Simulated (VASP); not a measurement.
# ZnS (F-43m) in VASP: further runs

ZnS is run at these levels: r2SCAN, PBE; tasks: single point, elastic constants.

Everything below comes from runs of VASP 6.6.1. Logs are shortened: lines on timing, memory, paths and dates and some standing lists are left out, and cuts for length are marked.

**Experimental background.**

“Electronic, vibrational, and thermodynamic properties of ZnS (zincblende and rocksalt structure)”, 2009, arxiv:0911.5022 quotes, for a bulk crystal of ZnS at 19 K: band gap 3.85 eV (direct).

How close the calculation comes is told below.

### Step 1. The cell of the first run

Symmetry: F-43m, No. 216, cubic system. Conventional cell: a = 5.404 Å, b = 5.404 Å, c = 5.404 Å, α = 90.00°, β = 90.00°, γ = 90.00°. Within 3.1 Å of Zn (site symmetry -43m) lie 4 S at 2.34 Å. S (site symmetry -43m) has 4 Zn at 2.34 Å within 3.1 Å.

### Step 2. Single point, r2SCAN

Input file INCAR:

```
  ALGO = Normal
  EDIFF = 1E-6
  EFERMI = MIDGAP
  ENCUT = 550
  GGA_COMPAT = False
  ISMEAR = -5
  KPAR = 2
  LASPH = True
  LCHARG = False
  LMIXTAU = True
  LORBIT = 11
  LREAL = False
  LWAVE = False
  METAGGA = R2SCAN
  NBANDS = 25
  NEDOS = 4001
  NELM = 120
  PREC = Accurate
```

Input file KPOINTS:

```
Automatic mesh
0
Gamma
  21 21 21
  0 0 0
```

Input file POSCAR:

```
ZnS
1.0
    0.0000000000      2.7020000000      2.7020000000
    2.7020000000      0.0000000000      2.7020000000
    2.7020000000      2.7020000000      0.0000000000
Zn S
1 1
Direct
    0.7500000000      0.7500000000      0.7500000000
    0.0000000000      0.0000000000      0.0000000000
```

Potentials or basis: VASP PAW PBE potentials, release 64 (Zn, S).

Started as:

```sh
$ cat potpaw_PBE.64/Zn/POTCAR potpaw_PBE.64/S/POTCAR > POTCAR
$ mpirun -np 2 vasp_std > vasp.out
```

OUTCAR:

```text
EDIFF = 1E-6
   EFERMI = MIDGAP
   ENCUT = 550
   ISMEAR = -5
   LASPH = True
   LORBIT = 11
   LREAL = False
   METAGGA = R2SCAN
   NELM = 120
   PREC = Accurate

 ion  position               nearest neighbor table
   1  0.750  0.750  0.750-   2 2.34   2 2.34   2 2.34   2 2.34
   2  0.000  0.000  0.000-   1 2.34   1 2.34   1 2.34   1 2.34

  LATTYP: Found a face centered cubic cell.
 ALAT       =     5.4040000000

  Lattice vectors:

 A1 = (   0.0000000000,   2.7020000000,   2.7020000000)
 A2 = (   2.7020000000,   0.0000000000,   2.7020000000)
 A3 = (   2.7020000000,   2.7020000000,   0.0000000000)

Analysis of symmetry for initial positions (statically):
=====================================================================
 Subroutine PRICEL returns:
 Original cell was already a primitive cell.

 Routine SETGRP: Setting up the symmetry group for a
 face centered cubic supercell.

 Subroutine GETGRP returns: Found 24 space group operations
 (whereof 24 operations were pure point group operations)
 out of a pool of 48 trial point group operations.

The static configuration has the point symmetry T_d .

Analysis of symmetry for dynamics (positions and initial velocities):
=====================================================================
 Subroutine PRICEL returns:
 Original cell was already a primitive cell.

 Routine SETGRP: Setting up the symmetry group for a
 face centered cubic supercell.

 Subroutine GETGRP returns: Found 24 space group operations
 (whereof 24 operations were pure point group operations)
 out of a pool of 48 trial point group operations.

The dynamic configuration has the point symmetry T_d .

 Subroutine INISYM returns: Found 24 space group operations
 (whereof 24 operations are pure point group operations),
 and found     1 'primitive' translations

----------------------------------------------------------------------------------------

                                     Primitive cell

  volume of cell :      39.4535

  direct lattice vectors                    reciprocal lattice vectors
     0.000000000  2.702000000  2.702000000    -0.185048113  0.185048113  0.185048113
     2.702000000  0.000000000  2.702000000     0.185048113 -0.185048113  0.185048113
     2.702000000  2.702000000  0.000000000     0.185048113  0.185048113 -0.185048113

  length of vectors
     3.821205046  3.821205046  3.821205046     0.320512733  0.320512733  0.320512733

  position of ions in fractional coordinates (direct lattice)
     0.750000000  0.750000000  0.750000000
     0.000000000  0.000000000  0.000000000

  ion indices of the primitive-cell ions
   primitive index   ion index
                 1           1
                 2           2

----------------------------------------------------------------------------------------

 KPOINTS: Automatic mesh

Automatic generation of k-mesh.
 Grid dimensions read from file:
 generate k-points for:   21   21   21

 Generating k-lattice:

  Cartesian coordinates                     Fractional coordinates (reciprocal lattice)
    -0.008811815  0.008811815  0.008811815     0.047619048  0.000000000  0.000000000
     0.008811815 -0.008811815  0.008811815     0.000000000  0.047619048  0.000000000
     0.008811815  0.008811815 -0.008811815     0.000000000  0.000000000  0.047619048

  Length of vectors
     0.015262511  0.015262511  0.015262511

  Shift w.r.t. Gamma in fractional coordinates (k-lattice)
     0.000000000  0.000000000  0.000000000

 TETIRR: Found   1276 inequivalent tetrahedra from    55566

 Subroutine IBZKPT returns following result:
 ===========================================

 Found    286 irreducible k-points:

 Following reciprocal coordinates:
            Coordinates               Weight
  0.000000  0.000000  0.000000      1.000000
  0.047619  0.000000  0.000000      8.000000
  0.095238  0.000000  0.000000      8.000000
  0.142857  0.000000  0.000000      8.000000
  0.190476  0.000000  0.000000      8.000000
  0.238095  0.000000  0.000000      8.000000
[... 16 lines left out ...]
 -0.428571  0.047619  0.000000     24.000000
 -0.380952  0.047619  0.000000     24.000000
 [... further k-points ...]
   k-points           NKPTS =    286   k-points in BZ     NKDIM =    286   number of bands    NBANDS=     25
   number of dos      NEDOS =   4001   number of ions     NIONS =      2
   total plane-waves  NPLWV =  27000
   dimension x,y,z NGX =    30 NGY =   30 NGZ =   30
   dimension x,y,z NGXF=    60 NGYF=   60 NGZF=   60
   ions per type =               1   1
   NGX,Y,Z   is equivalent  to a cutoff of  13.05, 13.05, 13.05 a.u.
   NGXF,Y,Z  is equivalent  to a cutoff of  26.10, 26.10, 26.10 a.u.
 SYSTEM =  unknown system
   PREC   = accura    normal or accurate (medium, high low for compatibility)
   ISTART =      0    job   : 0-new  1-cont  2-samecut
   ICHARG =      2    charge: 1-file 2-atom 10-const
   ISPIN  =      1    spin polarized calculation?
   LNONCOLLINEAR =      F non collinear calculations
   LSORBIT =      F    spin-orbit coupling
   LASPH  =      T    aspherical Exc in radial PAW
   ENCUT  =  550.0 eV  40.42 Ry    6.36 a.u.   7.31  7.31  7.31*2*pi/ulx,y,z
   NELM   =    120;   NELMIN=  2; NELMDL= -5     # of ELM steps
   EDIFF  = 0.1E-05   stopping-criterion for ELM
   LREAL  =      F    real-space projection
   EDIFFG = 0.1E-04   stopping-criterion for IOM
   NSW    =      0    number of steps for IOM
   IBRION =     -1    ionic relax: 0-MD 1-quasi-New 2-CG
   NFREE  =      0    steps in history (QN), initial steepest desc. (CG)
   ISIF   =      2    stress and relaxation
   ISYM   =      2    0-nonsym 1-usesym 2-fastsym
   POTIM  = 0.5000    time-step for ionic-motion
   TEBEG  =    0.0;   TEEND  =   0.0 temperature during run

   SCALEE = 1.0000    scale energy and forces
   PSTRESS=    0.0 pullay stress
   NELECT =      18.0000    total number of electrons
   NUPDOWN=      -1.0000    fix difference up-down
   EMIN   =  10.00;   EMAX   =-10.00  energy-range for DOS
   EFERMI =   0.00;   METHOD = MIDGAP
   ISMEAR =    -5;   SIGMA  =   0.20  broadening in eV -4-tet -1-fermi 0-gaus
   EFERMI_NEDOS =   21; number of points for ismear=-14 and -15
   IALGO  =     38    algorithm
   IMIX   =      4    mixing-type and parameters
     AMIX     =   0.40;   BMIX     =  1.00
     AMIX_MAG =   1.60;   BMIX_MAG =  1.00
  volume/ion in A,a.u.               =      19.73       133.12
  Fermi-wavevector in a.u.,A,eV,Ry     =   1.260290  2.381602 21.610537  1.588330
  Thomas-Fermi vector in A             =   2.393807
   LORBIT       =     11    0 simple, 1 ext, 2 COOP (PROOUT), +10 PAW based schemes
   METAGGA = R2SCAN    functional components
   LHFCALC =     F    Hartree Fock is set to
   AEXX    =    0.0000 exact exchange contribution
   IVDW    =     0    specifies the selected vdW correction
   LEPSILON=     F    determine dielectric tensor
   LRPA    =     F    only Hartree local field effects (RPA)

   CSHIFT  =0.1000    complex shift for real part using Kramers Kronig

   OMEGAMAX=  -1.0    maximum frequency
 non-spin polarized calculation
 Fermi weights with tetrahedron method with Bloechl corrections
  energy-cutoff  :      550.00
  volume of cell :       39.45
 maximum number of plane-waves:      1183
 NGX is ok and might be reduce to    30
   NGX = 15   NGY = 15   NGZ = 15

 number of electron      18.0000017 magnetization

 Free energy of the ion-electron system (eV)
  ---------------------------------------------------
  ext. energy  EPLUGINS =         0.00000000
  ---------------------------------------------------
  free energy    TOTEN  =       -18.86586875 eV

  energy without entropy =      -18.86586875  energy(sigma->0) =      -18.86586875

 E-fermi :   3.1683     XC(G=0): -10.2835

 val. band max:        1.8302166544   @ k =   0.0000   0.0000   0.0000
 cond. band min:       4.5063184416   @ k =   0.0000   0.0000   0.0000
 fundamental gap:      2.6761017871
 Fermi energy:         3.1682675480

 k-point     1 :       0.0000    0.0000    0.0000
  band No.  band energies     occupation
      1     -11.8448      2.00000
      2      -4.6671      2.00000
      3      -4.6671      2.00000
      4      -4.6671      2.00000
      5      -4.1215      2.00000
      6      -4.1215      2.00000
[... 13 lines left out ...]
     20      19.9364      0.00000
     21      29.3807      0.00000

 k-point     2 :       0.0476    0.0000    0.0000
  band No.  band energies     occupation
      1     -11.8270      2.00000
      2      -4.6670      2.00000
      3      -4.6637      2.00000
      4      -4.6637      2.00000
      5      -4.1218      2.00000
      6      -4.1218      2.00000
[... 13 lines left out ...]
     20      20.2506      0.00000
     21      28.7561      0.00000

 k-point     3 :       0.0952    0.0000    0.0000
  band No.  band energies     occupation
      1     -11.7746      2.00000
      2      -4.6658      2.00000
      3      -4.6539      2.00000
      4      -4.6539      2.00000
      5      -4.1226      2.00000
      6      -4.1226      2.00000
[... 13 lines left out ...]
     20      21.0121      0.00000
     21      27.5869      0.00000
[... 457 lines left out ...]
 k-point    23 :      -0.4286    0.0476    0.0000
  band No.  band energies     occupation
      1     -10.9247      2.00000
      2      -4.5429      2.00000
      3      -4.5412      2.00000
      4      -4.1393      2.00000
      5      -4.0989      2.00000
      6      -4.0647      2.00000
[... 13 lines left out ...]
     20      24.2956      0.00000
     21      25.7297      0.00000

 k-point    24 :      -0.3810    0.0476    0.0000
  band No.  band energies     occupation
      1     -11.0029      2.00000
      2      -4.5487      2.00000
      3      -4.5483      2.00000
      4      -4.3056      2.00000
      5      -4.1071      2.00000
      6      -4.0903      2.00000
[... 13 lines left out ...]
     20      23.0496      0.00000
     21      24.5109      0.00000

 [... further k-points ...]

 [bands above 21 left out]

------------------------ aborting loop because EDIFF is reached ----------------------------------------

  FORCE on cell =-STRESS in cart. coord.  units (eV):
  Direction    XX          YY          ZZ          XY          YZ          ZX
  --------------------------------------------------------------------------------------
  -------------------------------------------------------------------------------------
  Total       -0.1542787     -0.1542787     -0.1542787      0.0000000      0.0000000     -0.0000000
  in kB       -6.2651347     -6.2651347     -6.2651347      0.0000000      0.0000000     -0.0000000
  external PRESSURE =      -6.2651347 kB  Pullay stress =       0.0000000 kB

 VOLUME and BASIS-vectors are now :
 -----------------------------------------------------------------------------
  energy-cutoff  :      550.00
  volume of cell :       39.45
      direct lattice vectors                 reciprocal lattice vectors
     0.000000000  2.702000000  2.702000000    -0.185048113  0.185048113  0.185048113
     2.702000000  0.000000000  2.702000000     0.185048113 -0.185048113  0.185048113
     2.702000000  2.702000000  0.000000000     0.185048113  0.185048113 -0.185048113

 POSITION                                       TOTAL-FORCE (eV/Angst)
 -----------------------------------------------------------------------------------
      4.05300      4.05300      4.05300        -0.000000      0.000000      0.000000
      0.00000      0.00000      0.00000         0.000000     -0.000000     -0.000000
 -----------------------------------------------------------------------------------
    total drift:                               -0.000001     -0.000001     -0.000001

  FREE ENERGIE OF THE ION-ELECTRON SYSTEM (eV)
  ---------------------------------------------------
  free  energy   TOTEN  =       -18.8658687547 eV

  energy  without entropy=      -18.8658687547  energy(sigma->0) =      -18.86586875

 total charge

# of ion       s       p       d       tot
------------------------------------------
    1        0.500   0.474   9.817  10.792
    2        1.303   2.465   0.000   3.768
--------------------------------------------------
tot          1.803   2.939   9.817  14.559
```

It took 7.1 min on 2 MPI ranks of Intel Xeon Platinum 8488C (Sapphire Rapids), shared host; peak memory 0.36 GiB.

Results:

| Quantity | Value |
| --- | --- |
| Free energy | -18.8659 eV |
| Pressure | -0.6 GPa |
| Band gap on the k mesh | 2.68 eV |
| Valence electrons inside the program's atomic spheres | Zn 10.79; S 3.77 |

Caveat: the PAW data sets were made with another functional, which shifts forces and pressure a little; an odd mesh through Γ misses points on the zone boundary, where band edges can lie.

### Step 3. Elastic constants, PBE

Input file INCAR:

```
SYSTEM = ZnS
ALGO = Normal
EDIFF = 1E-8
ENCUT = 600
GGA = PE
IBRION = 6
ISIF = 3
ISMEAR = -1
LASPH = .True.
LCHARG = .False.
LREAL = .False.
LWAVE = .False.
NBANDS = 16
NELM = 80
NFREE = 2
NSW = 1
POTIM = 0.015
PREC = Accurate
SIGMA = 0.05
```

Input file KPOINTS:

```
k-points
0
Gamma
  7 7 7
  0 0 0
```

POSCAR is that of step 2.

Potentials or basis: VASP PAW PBE potentials, release 64 (Zn, S).

Started as:

```sh
$ cat potpaw_PBE.64/Zn/POTCAR potpaw_PBE.64/S/POTCAR > POTCAR
$ mpirun -np 1 vasp_std > vasp.out
```

It took 14 min on 1 thread of Intel Xeon 8259CL, shared host; peak memory 0.29 GiB.

It converged, with:

* Elastic constants C11, C12, C44: 104, 64, 47 GPa
* Voigt bulk modulus: 77 GPa
* Highest phonon frequency at Γ, LO-TO splitting left out: 271 cm⁻¹

Phonon frequencies in cm⁻¹ (negative: imaginary):
| q point | frequencies |
| --- | --- |
| (0.000, 0.000, 0.000) | 0 0 0 271 271 271 |

Elastic tensor in Voigt notation (GPa, in the Cartesian axes of the cell as first typed):
```
104  64  64   0   0   0
 64 104  64   0   0   0
 64  64 104   0   0   0
  0   0   0  47   0   0
  0   0   0   0  47   0
  0   0   0   0   0  47
```

Clamped-ion elastic tensor (GPa):
```
104  64  64   0   0   0
 64 104  64   0   0   0
 64  64 104   0   0   0
  0   0   0  70   0   0
  0   0   0   0  70   0
  0   0   0   0   0  70
```

On the elastic constants: the cell is under a pressure of 1.8 GPa, the mean of the first three numbers on OUTCAR's first "in kB" line. That line isn't among those quoted here. With IBRION = 6, VASP's tables follow a convention in which the nine constants of the upper-left block (C11, C12, …, C33) lack the cell's pressure, while stability, moduli and sound speeds follow from the slopes of stress against strain, which include it. So 1.8 GPa was added to those nine, and the others, such as C44, are unchanged. That makes C11 104 GPa in place of 102, and the Voigt bulk modulus 77 GPa in place of 75.

Caveat: the cell is under stress, which shifts elastic constants.

### Step 4. Against experiment

Step 2. A measured gap of ZnS is 3.85 eV (direct; 19 K; quoted in “Electronic, vibrational, and thermodynamic properties of ZnS (zincblende and rocksalt structure)”, 2009, arxiv:0911.5022); the calculated 2.68 eV misses it by -1.17 eV. The value is that of r2SCAN on a finite k mesh, which can miss the band edges, without temperature or zero-point motion.
